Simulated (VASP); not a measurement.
# BaAuS (Cmcm) in VASP: notebook

Runs on BaAuS. Level: PBE. Tasks: single point.

All numbers are computed with VASP 6.6.1; they aren't measurements. Logs are shortened: lines on timing, memory, paths and dates and some standing lists are left out, and cuts for length are marked.

## Step 1: The cell of the first run

The structure is orthorhombic, space group Cmcm (No. 63). The conventional cell has a = 6.032 Å, b = 9.356 Å, c = 5.888 Å, α = 90.00°, β = 90.00°, γ = 90.00°. Within 4.0 Å of Ba (site symmetry m2m) lie 5 S at 3.05 to 3.75 Å and 6 Au at 3.52 to 3.67 Å. Within 3.7 Å of Au (site symmetry 2/m) lie 2 S at 2.82 Å and 2 Au at 2.94 Å and 6 Ba at 3.52 to 3.67 Å. S (site symmetry m2m) has 2 Au at 2.82 Å and 5 Ba at 3.05 to 3.75 Å within 3.8 Å.

## Step 2: Single point, PBE

Input file INCAR:

```
ALGO = Normal
EDIFF = 1E-6
ENCUT = 540
GGA = PE
GGA_COMPAT = False
ISIF = 2
ISMEAR = -1
LASPH = True
LCHARG = False
LREAL = False
LWAVE = False
NBANDS = 44
NELM = 120
PREC = Accurate
SIGMA = 0.1
```

Input file KPOINTS:

```
k-points
0
Gamma
  4 4 3
```

Input file POSCAR:

```
BaAuS
1.0
    3.0160688520      4.6780766857      0.0000000000
    3.0160688520     -4.6780766857      0.0000000000
    0.0000000000      0.0000000000     -5.8884344433
Ba Au S
2 2 2
Direct
    0.3415447504      0.6584552496      0.7500000000
    0.6584552496      0.3415447504      0.2500000000
    0.0000000000      0.0000000000      0.0000000000
    0.0000000000      0.0000000000      0.5000000000
    0.7426258367      0.2573741633      0.7500000000
    0.2573741633      0.7426258367      0.2500000000
```

Potentials or basis: VASP PAW PBE potentials, release 64 (Ba_sv, Au_sv_GW, S).

Started as:

```console
$ cat potpaw_PBE.64/Ba_sv/POTCAR potpaw_PBE.64/Au_sv_GW/POTCAR potpaw_PBE.64/S/POTCAR > POTCAR
$ mpirun -np 1 vasp_std > vasp.out
```

OUTCAR:

```text
EDIFF = 1E-6
   ENCUT = 540
   GGA = PE
   ISIF = 2
   ISMEAR = -1
   LASPH = True
   LREAL = False
   NELM = 120
   PREC = Accurate

 ion  position               nearest neighbor table
   1  0.342  0.658  0.750-   6 3.05   6 3.05   5 3.15   5 3.15   4 3.52   3 3.52   3 3.67   3 3.67
                             4 3.67   4 3.67   5 3.75   2 4.18   2 4.18   2 4.55   2 4.55   2 4.55
   2  0.658  0.342  0.250-   5 3.05   5 3.05   6 3.15   6 3.15   4 3.52   3 3.52   4 3.67   3 3.67
                             3 3.67   4 3.67   6 3.75   1 4.18   1 4.18   1 4.55   1 4.55   1 4.55
   3  0.000  0.000  0.000-   5 2.82   6 2.82   4 2.94   4 2.94   1 3.52   2 3.52   2 3.67   1 3.67
                             2 3.67   1 3.67
   4  0.000  0.000  0.500-   5 2.82   6 2.82   3 2.94   3 2.94   1 3.52   2 3.52   2 3.67   1 3.67
                             2 3.67   1 3.67
   5  0.743  0.257  0.750-   3 2.82   4 2.82   2 3.05   2 3.05   1 3.15   1 3.15   1 3.75
   6  0.257  0.743  0.250-   3 2.82   4 2.82   1 3.05   1 3.05   2 3.15   2 3.15   2 3.75

  LATTYP: Found a base centered orthorhombic cell.
 ALAT       =     6.0321377040
 B/A-ratio  =     1.5510510254
 C/A-ratio  =     0.9761770590

  Lattice vectors:

 A1 = (   3.0160688520,   4.6780766857,   0.0000000000)
 A2 = (   3.0160688520,  -4.6780766857,   0.0000000000)
 A3 = (   0.0000000000,   0.0000000000,  -5.8884344433)

Analysis of symmetry for initial positions (statically):
=====================================================================
 Subroutine PRICEL returns:
 Original cell was already a primitive cell.

 Routine SETGRP: Setting up the symmetry group for a
 base centered orthorhombic supercell.

 Subroutine GETGRP returns: Found  8 space group operations
 (whereof  4 operations were pure point group operations)
 out of a pool of  8 trial point group operations.

The static configuration has the point symmetry C_2h.
 The point group associated with its full space group is D_2h.

Analysis of symmetry for dynamics (positions and initial velocities):
=====================================================================
 Subroutine PRICEL returns:
 Original cell was already a primitive cell.

 Routine SETGRP: Setting up the symmetry group for a
 base centered orthorhombic supercell.

 Subroutine GETGRP returns: Found  8 space group operations
 (whereof  4 operations were pure point group operations)
 out of a pool of  8 trial point group operations.

The dynamic configuration has the point symmetry C_2h.
 The point group associated with its full space group is D_2h.

 Subroutine INISYM returns: Found  8 space group operations
 (whereof  4 operations are pure point group operations),
[... 98 lines left out ...]
   NFREE  =      0    steps in history (QN), initial steepest desc. (CG)
   ISIF   =      2    stress and relaxation
   ISYM   =      2    0-nonsym 1-usesym 2-fastsym
   POTIM  = 0.5000    time-step for ionic-motion
   TEBEG  =    0.0;   TEEND  =   0.0 temperature during run
   PSTRESS=    0.0 pullay stress
   NELECT =      70.0000    total number of electrons
   NUPDOWN=      -1.0000    fix difference up-down
   EMIN   =  10.00;   EMAX   =-10.00  energy-range for DOS
   EFERMI =   0.00;   METHOD = LEGACY
   ISMEAR =    -1;   SIGMA  =   0.10  broadening in eV -4-tet -1-fermi 0-gaus
   EFERMI_NEDOS =   21; number of points for ismear=-14 and -15
   IALGO  =     38    algorithm
   IMIX   =      4    mixing-type and parameters
     AMIX     =   0.40;   BMIX     =  1.00
     AMIX_MAG =   1.60;   BMIX_MAG =  1.00
  volume/ion in A,a.u.               =      27.69       186.89
  Fermi-wavevector in a.u.,A,eV,Ry     =   1.227236  2.319139 20.491841  1.506108
  Thomas-Fermi vector in A             =   2.362207
   LORBIT       =      0    0 simple, 1 ext, 2 COOP (PROOUT), +10 PAW based schemes
   GGA     = PE    functional components
   LHFCALC =     F    Hartree Fock is set to
   AEXX    =    0.0000 exact exchange contribution
   IVDW    =     0    specifies the selected vdW correction
   LEPSILON=     F    determine dielectric tensor
   LRPA    =     F    only Hartree local field effects (RPA)
 non-spin polarized calculation
  energy-cutoff  :      540.00
  volume of cell :      166.16
 maximum number of plane-waves:      4752
   NGX = 21   NGY = 21   NGZ = 23

 number of electron      70.0000011 magnetization

 Free energy of the ion-electron system (eV)
  ---------------------------------------------------
  ext. energy  EPLUGINS =         0.00000000
  ---------------------------------------------------
  free energy    TOTEN  =       -23.09057634 eV

  energy without entropy =      -22.98790438  energy(sigma->0) =      -23.03924036

 E-fermi :   4.0207     XC(G=0):  -9.6899

 val. band max:        3.9770716300   @ k =   0.5000   0.5000   0.3333
 cond. band min:       4.1336214304   @ k =   0.5000  -0.0000   0.3333
 fundamental gap:      0.1565498005
 Fermi energy:         4.0206781907

 k-point     1 :       0.0000    0.0000    0.0000
  band No.  band energies     occupation
      1    -101.1865      2.00000
      2    -101.1836      2.00000
      3     -52.5834      2.00000
      4     -52.5147      2.00000
      5     -52.4985      2.00000
      6     -52.4911      2.00000
[... 647 lines left out ...]
     43       8.6871      0.00000
     44       8.9880      0.00000

------------------------ aborting loop because EDIFF is reached ----------------------------------------

  FORCE on cell =-STRESS in cart. coord.  units (eV):
  Direction    XX          YY          ZZ          XY          YZ          ZX
  --------------------------------------------------------------------------------------
  -------------------------------------------------------------------------------------
  Total        0.5463138      0.1929066      0.7030828      0.0000000     -0.0000000      0.0000000
  in kB        5.2676182      1.8600270      6.7792028      0.0000000     -0.0000000      0.0000000
  external PRESSURE =       4.6356160 kB  Pullay stress =       0.0000000 kB

 VOLUME and BASIS-vectors are now :
 -----------------------------------------------------------------------------
  energy-cutoff  :      540.00
  volume of cell :      166.16
      direct lattice vectors                 reciprocal lattice vectors
     3.016068852  4.678076686  0.000000000     0.165778709  0.106881531  0.000000000
     3.016068852 -4.678076686  0.000000000     0.165778709 -0.106881531  0.000000000
     0.000000000  0.000000000 -5.888434443     0.000000000  0.000000000 -0.169824426

 POSITION                                       TOTAL-FORCE (eV/Angst)
 -----------------------------------------------------------------------------------
      3.01607     -1.48253     -4.41633        -0.000000      0.056018     -0.000000
      3.01607      1.48253     -1.47211        -0.000000     -0.056018     -0.000000
      0.00000      0.00000      0.00000         0.000000     -0.000000     -0.000000
      0.00000      0.00000     -2.94422        -0.000000     -0.000000     -0.000000
      3.01607      2.27004     -4.41633        -0.000000      0.020581      0.000000
      3.01607     -2.27004     -1.47211        -0.000000     -0.020581     -0.000000
 -----------------------------------------------------------------------------------
    total drift:                                0.000000      0.000000     -0.000000

  FREE ENERGIE OF THE ION-ELECTRON SYSTEM (eV)
  ---------------------------------------------------
  free  energy   TOTEN  =       -23.0905763434 eV

  energy  without entropy=      -22.9879043848  energy(sigma->0) =      -23.03924036
```

OSZICAR:

```text
N       E                     dE             d eps       ncg     rms          rms(c)
DAV:   1     0.108942870246E+04    0.10894E+04   -0.34699E+04  1608   0.178E+03
DAV:   2     0.153755371216E+03   -0.93567E+03   -0.89486E+03  1680   0.787E+02
DAV:   3    -0.140361162349E+02   -0.16779E+03   -0.16248E+03  2264   0.349E+02
DAV:   4    -0.290120149854E+02   -0.14976E+02   -0.14489E+02  2080   0.101E+02
DAV:   5    -0.304030402197E+02   -0.13910E+01   -0.13733E+01  2248   0.298E+01    0.185E+01
DAV:   6    -0.240809715268E+02    0.63221E+01   -0.69045E+01  2240   0.812E+01    0.303E+01
DAV:   7    -0.233923805146E+02    0.68859E+00   -0.52650E+00  2120   0.220E+01    0.123E+01
DAV:   8    -0.230854487670E+02    0.30693E+00   -0.23213E+00  2184   0.192E+01    0.223E+00
DAV:   9    -0.230872254051E+02   -0.17766E-02   -0.16970E-01  1952   0.289E+00    0.733E-01
DAV:  10    -0.230894729706E+02   -0.22476E-02   -0.25977E-02  2192   0.144E+00    0.282E-01
DAV:  11    -0.230904281683E+02   -0.95520E-03   -0.29663E-03  1928   0.356E-01    0.794E-02
DAV:  12    -0.230905250938E+02   -0.96925E-04   -0.36482E-04  1928   0.125E-01    0.704E-02
DAV:  13    -0.230905615178E+02   -0.36424E-04   -0.92600E-05  1776   0.654E-02    0.210E-02
DAV:  14    -0.230905759824E+02   -0.14465E-04   -0.29921E-05  1760   0.315E-02    0.860E-03
DAV:  15    -0.230905763434E+02   -0.36101E-06   -0.17689E-06  1128   0.126E-02
   1 F= -.23090576E+02 E0= -.23039240E+02  d E =-.102672E+00
```

Run time: 1.8 min. Hardware: 1 thread of AMD EPYC 7R13 (Zen 3), shared host; peak memory 0.31 GiB.

Results:

* Free energy: -23.0906 eV
* Pressure: 0.5 GPa
* Largest force: 0.056 eV/Å
* Band gap on the k mesh: zero (bands 35 and 36 overlap by 1.17 eV)

Forces in eV/Å, atoms in the order of the input:
```
Ba   0.000  0.056  0.000
Ba   0.000 -0.056  0.000
Au   0.000  0.000  0.000
Au   0.000  0.000  0.000
S    0.000  0.021  0.000
S    0.000 -0.021  0.000
```

Caveat: spin-orbit coupling is left out, which moves the levels of the heavy elements.

## Step 3: Single point, PBE

Input file INCAR:

```
SYSTEM = BaAuS
ALGO = Normal
EDIFF = 1E-6
ENCUT = 540
GGA = PE
GGA_COMPAT = .False.
ISIF = 2
ISMEAR = -1
LASPH = .True.
LCHARG = .False.
LREAL = .False.
LWAVE = .False.
NBANDS = 44
NELM = 120
PREC = Accurate
SIGMA = 0.1
```

Input file KPOINTS:

```
k-points
0
Gamma
  4 4 3
  0 0 0
```

Input file POSCAR:

```
BaAuS
1.0
    3.0151857948      4.6902485596      0.0000000000
    3.0151857948     -4.6902485596      0.0000000000
    0.0000000000      0.0000000000     -5.8833903529
Ba Au S
2 2 2
Direct
    0.3413291959      0.6586708041      0.7500000000
    0.6586708041      0.3413291959      0.2500000000
    0.0000000000      0.0000000000      0.0000000000
    0.0000000000      0.0000000000      0.5000000000
    0.7431172870      0.2568827130      0.7500000000
    0.2568827130      0.7431172870      0.2500000000
```

Potentials or basis: VASP PAW PBE potentials, release 64 (Ba_sv, Au_sv_GW, S).

Started as:

```console
$ cat potpaw_PBE.64/Ba_sv/POTCAR potpaw_PBE.64/Au_sv_GW/POTCAR potpaw_PBE.64/S/POTCAR > POTCAR
$ mpirun -np 1 vasp_std > vasp.out
```

Run time: 2 min. Hardware: 1 thread of Intel Xeon Platinum 8488C (Sapphire Rapids), shared host; peak memory 0.33 GiB.

Results (log left out):

- Free energy: -23.0904 eV
- Pressure: 0.4 GPa
- Largest force: 0.055 eV/Å
- Band gap on the k mesh: zero (bands 35 and 36 overlap by 1.17 eV)

Forces on the atoms (eV/Å):
```
Ba   0.000  0.055  0.000
Ba   0.000 -0.055  0.000
Au   0.000  0.000  0.000
Au   0.000  0.000  0.000
S    0.000  0.020  0.000
S    0.000 -0.020  0.000
```

Stress tensor (GPa, compression positive):
```
0.54 0.00 0.00
0.00 0.14 0.00
0.00 0.00 0.67
```

Levels at points of the mesh, in eV from the Fermi level:
```
           k point  band 32  band 33  band 34  band 35  band 36  band 37  band 38  band 39
(0.00, 0.00, 0.00)    -1.96    -1.87    -1.17    -0.57     0.76     0.94     2.14     2.46
(0.50, 0.00, 0.00)    -2.41    -1.90    -1.14     0.17     1.28     1.61     1.74     1.96
(0.50, 0.50, 0.00)    -2.43    -1.60    -0.93     0.76     0.85     1.07     1.81     1.96
```

Caveat: spin-orbit coupling is left out, which moves the levels of the heavy elements.

The gap in the log of VASP goes by the Fermi energy; the results here count the filled bands.